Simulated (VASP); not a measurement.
# Pd (I4/mmm) in VASP: further runs

Pd is run at these levels: PBEsol; tasks: single point.

All numbers are computed with VASP 6.6.1; they aren't measurements. Logs are shortened: lines on timing, memory, paths and dates and some standing lists are left out, and cuts for length are marked.

## Step 1: The cell of the first run

It takes space group I4/mmm (No. 139, tetragonal). Conventional cell: a = 2.751 Å, b = 2.751 Å, c = 3.929 Å, α = 90.00°, β = 90.00°, γ = 90.00°. Within 3.6 Å of Pd (site symmetry 4/mmm) lie 12 Pd at 2.75 to 2.76 Å.

## Step 2: Single point, PBEsol (zz strain of +1 %)

INCAR reads:

```
SYSTEM = Pd
PREC     = Accurate       ! precision mode
ENCUT    = 500            ! plane-wave cutoff, eV
EDIFF    = 1E-6           ! SCF threshold, eV
ISMEAR   = -1             ! smearing method
SIGMA    = 0.05           ! smearing width, eV
LREAL    = .FALSE.        ! projectors in reciprocal space
LASPH    = .TRUE.         ! aspherical terms in the spheres
NELM     = 120            ! most SCF steps
ALGO     = Normal         ! electronic algorithm
ISIF     = 2              ! what is computed and relaxed
LWAVE    = .FALSE.        ! write WAVECAR
LCHARG   = .FALSE.        ! write CHGCAR
GGA      = PS             ! functional
NBANDS   = 11             ! bands
GGA_COMPAT= .FALSE.
```

KPOINTS reads:

```
regular mesh
0
G
  18 18 18
  0 0 0
```

POSCAR reads:

```
Pd
1.0
    0.0000000000      1.9449000000      1.9643490000
    1.9449000000      0.0000000000      1.9643490000
    1.9449000000      1.9449000000      0.0000000000
Pd
1
Direct
    0.0000000000      0.0000000000      0.0000000000
```

Potentials or basis: VASP PAW PBE potentials, release 64 (Pd).

Started as:

```bash
> cat potpaw_PBE.64/Pd/POTCAR > POTCAR
> mpirun -np 1 vasp_std > vasp.out
```

OUTCAR:

```text
SYSTEM = Pd
   PREC = Accurate
   ENCUT = 500
   EDIFF = 1E-6
   ISMEAR = -1
   LREAL = .FALSE.
   LASPH = .TRUE.
   NELM = 120
   ISIF = 2
   GGA = PS

 ion  position               nearest neighbor table
   1  0.000  0.000  0.000-

  LATTYP: Found a body centered tetragonal cell.
 ALAT       =     2.7505039575
 C/A-ratio  =     1.4283556980

  Lattice vectors:

 A1 = (  -1.9449000000,   0.0000000000,   1.9643490000)
 A2 = (   1.9449000000,   0.0000000000,   1.9643490000)
 A3 = (   0.0000000000,   1.9449000000,  -1.9643490000)

Analysis of symmetry for initial positions (statically):
=====================================================================
 Subroutine PRICEL returns:
 Original cell was already a primitive cell.

 Routine SETGRP: Setting up the symmetry group for a
 body centered tetragonal supercell.

 Subroutine GETGRP returns: Found 16 space group operations
 (whereof 16 operations were pure point group operations)
 out of a pool of 16 trial point group operations.

The static configuration has the point symmetry D_4h.

Analysis of symmetry for dynamics (positions and initial velocities):
=====================================================================
 Subroutine PRICEL returns:
 Original cell was already a primitive cell.

 Routine SETGRP: Setting up the symmetry group for a
 body centered tetragonal supercell.

 Subroutine GETGRP returns: Found 16 space group operations
 (whereof 16 operations were pure point group operations)
 out of a pool of 16 trial point group operations.

The dynamic configuration has the point symmetry D_4h.

 Subroutine INISYM returns: Found 16 space group operations
 (whereof 16 operations are pure point group operations),
 and found     1 'primitive' translations

----------------------------------------------------------------------------------------

                                     Primitive cell

  volume of cell :      14.8608

  direct lattice vectors                    reciprocal lattice vectors
     0.000000000  1.944900000  1.964349000    -0.257082626  0.257082626  0.254537254
     1.944900000  0.000000000  1.964349000     0.257082626 -0.257082626  0.254537254
     1.944900000  1.944900000  0.000000000     0.257082626  0.257082626 -0.254537254

  length of vectors
     2.764290687  2.764290687  2.750503957     0.443815465  0.443815465  0.443815465

  position of ions in fractional coordinates (direct lattice)
     0.000000000  0.000000000  0.000000000

  ion indices of the primitive-cell ions
   primitive index   ion index
                 1           1

----------------------------------------------------------------------------------------

 KPOINTS: regular mesh

Automatic generation of k-mesh.
 Grid dimensions read from file:
 generate k-points for:   18   18   18

 Generating k-lattice:

  Cartesian coordinates                     Fractional coordinates (reciprocal lattice)
    -0.014282368  0.014282368  0.014140959     0.055555556  0.000000000  0.000000000
     0.014282368 -0.014282368  0.014140959     0.000000000  0.055555556  0.000000000
     0.014282368  0.014282368 -0.014140959    -0.000000000 -0.000000000  0.055555556

  Length of vectors
     0.024656415  0.024656415  0.024656415

  Shift w.r.t. Gamma in fractional coordinates (k-lattice)
     0.000000000  0.000000000  0.000000000

 Subroutine IBZKPT returns following result:
 ===========================================

 Found    480 irreducible k-points:

 Following reciprocal coordinates:
            Coordinates               Weight
  0.000000  0.000000  0.000000      1.000000
  0.055556 -0.000000  0.000000      8.000000
  0.111111 -0.000000  0.000000      8.000000
  0.166667  0.000000  0.000000      8.000000
  0.222222 -0.000000  0.000000      8.000000
  0.277778 -0.000000  0.000000      8.000000
[... 16 lines left out ...]
 -0.277778  0.055556  0.000000      8.000000
 -0.222222  0.055556  0.000000      8.000000
 [... further k-points ...]
   k-points           NKPTS =    480   k-points in BZ     NKDIM =    480   number of bands    NBANDS=     11
   number of dos      NEDOS =    301   number of ions     NIONS =      1
   total plane-waves  NPLWV =   8000
   dimension x,y,z NGX =    20 NGY =   20 NGZ =   20
   dimension x,y,z NGXF=    40 NGYF=   40 NGZF=   40
   ions per type =               1
   NGX,Y,Z   is equivalent  to a cutoff of  12.03, 12.03, 12.09 a.u.
   NGXF,Y,Z  is equivalent  to a cutoff of  24.06, 24.06, 24.18 a.u.
 SYSTEM =  Pd
   PREC   = accura    normal or accurate (medium, high low for compatibility)
   ISTART =      0    job   : 0-new  1-cont  2-samecut
   ICHARG =      2    charge: 1-file 2-atom 10-const
   ISPIN  =      1    spin polarized calculation?
   LNONCOLLINEAR =      F non collinear calculations
   LSORBIT =      F    spin-orbit coupling
   LASPH  =      T    aspherical Exc in radial PAW
   ENCUT  =  500.0 eV  36.75 Ry    6.06 a.u.   5.04  5.04  5.01*2*pi/ulx,y,z
   NELM   =    120;   NELMIN=  2; NELMDL= -5     # of ELM steps
   EDIFF  = 0.1E-05   stopping-criterion for ELM
   LREAL  =      F    real-space projection
[... 7 lines left out ...]
   TEBEG  =    0.0;   TEEND  =   0.0 temperature during run
   PSTRESS=    0.0 pullay stress
   NELECT =      10.0000    total number of electrons
   NUPDOWN=      -1.0000    fix difference up-down
   EMIN   =  10.00;   EMAX   =-10.00  energy-range for DOS
   EFERMI =   0.00;   METHOD = LEGACY
   ISMEAR =    -1;   SIGMA  =   0.05  broadening in eV -4-tet -1-fermi 0-gaus
   EFERMI_NEDOS =   21; number of points for ismear=-14 and -15
   IALGO  =     38    algorithm
   IMIX   =      4    mixing-type and parameters
     AMIX     =   0.40;   BMIX     =  1.00
     AMIX_MAG =   1.60;   BMIX_MAG =  1.00
  volume/ion in A,a.u.               =      14.86       100.29
  Fermi-wavevector in a.u.,A,eV,Ry     =   1.434588  2.710978 28.001359  2.058042
  Thomas-Fermi vector in A             =   2.553980
   LORBIT       =      0    0 simple, 1 ext, 2 COOP (PROOUT), +10 PAW based schemes
   GGA     = PS    functional components
   LHFCALC =     F    Hartree Fock is set to
   AEXX    =    0.0000 exact exchange contribution
   IVDW    =     0    specifies the selected vdW correction
   LEPSILON=     F    determine dielectric tensor
   LRPA    =     F    only Hartree local field effects (RPA)
 non-spin polarized calculation
  energy-cutoff  :      500.00
  volume of cell :       14.86
 maximum number of plane-waves:       388
   NGX =  9   NGY =  9   NGZ =  9

 number of electron      10.0000000 magnetization

 number of electron       9.9999997 magnetization

 Free energy of the ion-electron system (eV)
  ---------------------------------------------------
  ext. energy  EPLUGINS =         0.00000000
  ---------------------------------------------------
  free energy    TOTEN  =        -5.96826629 eV

  energy without entropy =       -5.94991354  energy(sigma->0) =       -5.95908991

 E-fermi :   9.4988     XC(G=0): -13.3338

 val. band max:        9.4981175845   @ k =   0.5000   0.0000   0.4444
 cond. band min:       9.5017668040   @ k =  -0.3889   0.3889   0.0556
 fundamental gap:      0.0036492194
 Fermi energy:         9.4987807191

 k-point     1 :       0.0000    0.0000    0.0000
  band No.  band energies     occupation
      1       2.3126      2.00000
      2       6.6116      2.00000
      3       6.7055      2.00000
      4       6.7055      2.00000
      5       8.2371      2.00000
      6       8.3350      2.00000
      7      26.6192      0.00000
      8      31.1891      0.00000
      9      31.4227      0.00000
     10      31.4227      0.00000
     11      35.6110      0.00000

 k-point     2 :       0.0556   -0.0000    0.0000
  band No.  band energies     occupation
      1       2.4244      2.00000
      2       6.6090      2.00000
      3       6.7068      2.00000
      4       6.7444      2.00000
      5       8.2195      2.00000
      6       8.3147      2.00000
      7      26.7377      0.00000
      8      30.5730      0.00000
      9      31.4041      0.00000
     10      31.5497      0.00000
     11      35.6735      0.00000

 k-point     3 :       0.1111   -0.0000    0.0000
  band No.  band energies     occupation
      1       2.7477      2.00000
      2       6.5278      2.00000
      3       6.7888      2.00000
      4       6.8468      2.00000
      5       8.1843      2.00000
      6       8.2704      2.00000
      7      26.9973      0.00000
      8      29.0465      0.00000
      9      31.7560      0.00000
     10      31.9089      0.00000
     11      35.7585      0.00000

 k-point     4 :       0.1667    0.0000    0.0000
  band No.  band energies     occupation
      1       3.2372      2.00000
      2       6.4356      2.00000
      3       6.8969      2.00000
      4       6.9640      2.00000
      5       8.1871      2.00000
      6       8.2551      2.00000
      7      26.6356      0.00000
      8      27.9108      0.00000
      9      32.2790      0.00000
     10      32.4256      0.00000
     11      35.5775      0.00000
[... 239 lines left out ...]
 k-point    22 :      -0.3333    0.0556    0.0000
  band No.  band energies     occupation
      1       4.3845      2.00000
      2       6.7217      2.00000
      3       6.8873      2.00000
      4       7.7707      2.00000
      5       8.7985      2.00000
      6       9.5265      0.72932
      7      20.1939      0.00000
      8      26.7087      0.00000
      9      30.3976      0.00000
     10      32.5972      0.00000
     11      35.3736      0.00000

 k-point    23 :      -0.2778    0.0556    0.0000
  band No.  band energies     occupation
      1       4.3306      2.00000
      2       6.7817      2.00000
      3       6.9973      2.00000
      4       7.0172      2.00000
      5       8.4554      2.00000
      6       9.0452      1.99977
      7      22.2269      0.00000
      8      27.2100      0.00000
      9      31.0448      0.00000
     10      34.0212      0.00000
     11      34.4688      0.00000

 k-point    24 :      -0.2222    0.0556    0.0000
  band No.  band energies     occupation
      1       4.0330      2.00000
      2       6.4439      2.00000
      3       6.9577      2.00000
      4       7.0718      2.00000
      5       8.1822      2.00000
      6       8.6704      2.00000
      7      24.2740      0.00000
      8      27.6222      0.00000
      9      31.4889      0.00000
     10      33.9630      0.00000
     11      34.4027      0.00000

 [... further k-points ...]

------------------------ aborting loop because EDIFF is reached ----------------------------------------

  FORCE on cell =-STRESS in cart. coord.  units (eV):
  Direction    XX          YY          ZZ          XY          YZ          ZX
  --------------------------------------------------------------------------------------
  -------------------------------------------------------------------------------------
  Total       -0.3819943     -0.3819943     -0.4391660      0.0000000      0.0000000      0.0000000
  in kB      -41.1835968    -41.1835968    -47.3473912      0.0000000      0.0000000      0.0000000
  external PRESSURE =     -43.2381950 kB  Pullay stress =       0.0000000 kB

 VOLUME and BASIS-vectors are now :
 -----------------------------------------------------------------------------
  energy-cutoff  :      500.00
  volume of cell :       14.86
      direct lattice vectors                 reciprocal lattice vectors
     0.000000000  1.944900000  1.964349000    -0.257082626  0.257082626  0.254537254
     1.944900000  0.000000000  1.964349000     0.257082626 -0.257082626  0.254537254
     1.944900000  1.944900000  0.000000000     0.257082626  0.257082626 -0.254537254

 POSITION                                       TOTAL-FORCE (eV/Angst)
 -----------------------------------------------------------------------------------
      0.00000      0.00000      0.00000         0.000000      0.000000      0.000000
 -----------------------------------------------------------------------------------
    total drift:                                0.000000     -0.000000     -0.000000

  FREE ENERGIE OF THE ION-ELECTRON SYSTEM (eV)
  ---------------------------------------------------
  free  energy   TOTEN  =        -5.9682662862 eV

  energy  without entropy=       -5.9499135381  energy(sigma->0) =       -5.95908991
```

It took 44 s on 1 thread of Intel Xeon (Emerald Rapids), shared host; peak memory 0.18 GiB.

Results:

```yaml
Free_energy: -5.9683 eV
Pressure: -4.3 GPa
Band_gap_on_the_k_mesh: zero (bands 5 and 6 overlap by 1.56 eV)
```

Stress tensor (GPa, compression positive):
```
-4.12  0.00  0.00
 0.00 -4.12  0.00
 0.00  0.00 -4.73
```

Caveat: the cell differs from its parent crystal (zz strain of +1 %); the cell stands under tension; the PAW data sets were made with another functional, which shifts forces and pressure a little.

## Step 3: Single point, PBEsol (zz strain of +2 %)

INCAR reads:

```
SYSTEM = Pd
PREC = Accurate
ENCUT = 500
EDIFF = 1E-6
ISMEAR = -1
SIGMA = 0.05
LREAL = .FALSE.
LASPH = .TRUE.
NELM = 120
ALGO = Normal
ISIF = 2
LWAVE = .FALSE.
LCHARG = .FALSE.
GGA = PS
NBANDS = 11
GGA_COMPAT = .FALSE.
```

KPOINTS is that of step 2.

POSCAR reads:

```
Pd
1.0
    0.0000000000      1.9449000000      1.9837980000
    1.9449000000      0.0000000000      1.9837980000
    1.9449000000      1.9449000000      0.0000000000
Pd
1
Direct
    0.0000000000      0.0000000000      0.0000000000
```

Potentials or basis: VASP PAW PBE potentials, release 64 (Pd).

Started as:

```bash
> cat potpaw_PBE.64/Pd/POTCAR > POTCAR
> mpirun -np 1 vasp_std > vasp.out
```

It used 62 s of CPU time on 1 thread of Intel Xeon 8481C, with other jobs on the host.

Results (log left out):

```yaml
Free_energy: -5.9630 eV
Pressure: -6.0 GPa
Band_gap_on_the_k_mesh: zero (bands 5 and 6 overlap by 1.56 eV)
```

Stress tensor (GPa, compression positive):
```
-5.63  0.00  0.00
 0.00 -5.63  0.00
 0.00  0.00 -6.85
```

Levels at points of the mesh, in eV from the Fermi level:
```
           k point  band 2  band 3  band 4  band 5  band 6  band 7  band 8  band 9
(0.00, 0.00, 0.00)   -2.90   -2.72   -2.72   -1.29   -1.10   17.12   21.48   21.94
(0.50, 0.00, 0.00)   -2.91   -2.73   -0.06    0.02    0.96    7.13   16.45   20.64
(0.50, 0.50, 0.00)   -5.00   -0.04    0.27    0.27    3.00   10.18   13.26   13.26
(0.50, 0.00, 0.50)   -4.99   -0.05    0.22    0.35    3.38   10.71   12.84   12.95
```

Caveat: the cell differs from its parent crystal (zz strain of +2 %); the cell stands under tension; the PAW data sets were made with another functional, which shifts forces and pressure a little.

## Step 4: Single point, PBEsol (zz strain of -2 %)

INCAR reads:

```
SYSTEM = Pd
ALGO     = Normal         ! electronic algorithm
EDIFF    = 1E-6           ! SCF threshold, eV
ENCUT    = 500            ! plane-wave cutoff, eV
GGA      = PS             ! functional
GGA_COMPAT= .FALSE.      
ISIF     = 2              ! what is computed and relaxed
ISMEAR   = -1             ! smearing method
LASPH    = .TRUE.         ! aspherical terms in the spheres
LCHARG   = .TRUE.         ! write CHGCAR
LELF     = .TRUE.         ! ELF
LREAL    = .FALSE.        ! projectors in reciprocal space
LVHAR    = .TRUE.       
LWAVE    = .FALSE.        ! write WAVECAR
NBANDS   = 11             ! bands
NELM     = 120            ! most SCF steps
PREC     = Accurate       ! precision mode
SIGMA    = 0.05           ! smearing width, eV
```

KPOINTS reads:

```
k-points
0
G
  18 18 18
  0 0 0
```

POSCAR reads:

```
Pd
1.0
    0.0000000000      1.9449000000      1.9060020000
    1.9449000000      0.0000000000      1.9060020000
    1.9449000000      1.9449000000      0.0000000000
Pd
1
Direct
    0.0000000000      0.0000000000      0.0000000000
```

Started as:

```bash
> cat potpaw_PBE.64/Pd/POTCAR > POTCAR
> mpirun -np 1 vasp_std > vasp.out
```

Wall time 60 s (1 thread of Intel Xeon 8481C, shared host); peak memory 0.18 GiB.

Results (log left out):

```
Free energy            : -5.9716 eV
Pressure               : 1.6 GPa
Band gap on the k mesh : zero (bands 5 and 6 overlap by 1.68 eV)
```

Stress tensor (GPa, compression positive):
```
1.21 0.00 0.00
0.00 1.21 0.00
0.00 0.00 2.44
```

Levels at points of the mesh, in eV from the Fermi level:
```tsv
k point	band 3	band 4	band 5	band 6	band 7	band 8
(0.00, 0.00, 0.00)	-3.03	-2.84	-1.38	-1.17	17.13	21.86
(0.50, 0.00, 0.00)	-2.92	-0.07	0.02	0.86	7.44	16.48
(0.50, 0.50, 0.00)	-0.05	0.31	0.31	3.52	11.32	12.97
(0.50, 0.00, 0.50)	-0.05	0.23	0.37	3.11	10.76	13.29
```

Caveat: the cell differs from its parent crystal (zz strain of -2 %); the PAW data sets were made with another functional, which shifts forces and pressure a little.

## Step 5: Overview

| cell | gap on the mesh (eV) | pressure (GPa) |
| --- | --- | --- |
| a = 2.764, b = 2.764, c = 2.751 Å, angles 60.2, 60.2, 59.7°, 1 atom | none | -4.3 |
| a = 2.778, b = 2.778, c = 2.751 Å, angles 60.3, 60.3, 59.3°, 1 atom | none | -6.0 |
| a = 2.723, b = 2.723, c = 2.751 Å, angles 59.7, 59.7, 60.7°, 1 atom | none | 1.6 |

Alike in all rows: task single point; level PBEsol; potentials or basis VASP PAW PBE potentials, release 64 (Pd); no spin polarisation; k mesh 18 × 18 × 18; cutoff (eV) 500; smearing fermi-dirac 0.05 eV.

Caveats: the PAW data sets were made with another functional, which shifts forces and pressure a little; the cell stands under tension (at least some runs).

Total energies depend on the potentials used, so only differences within one code and one set of settings carry meaning.
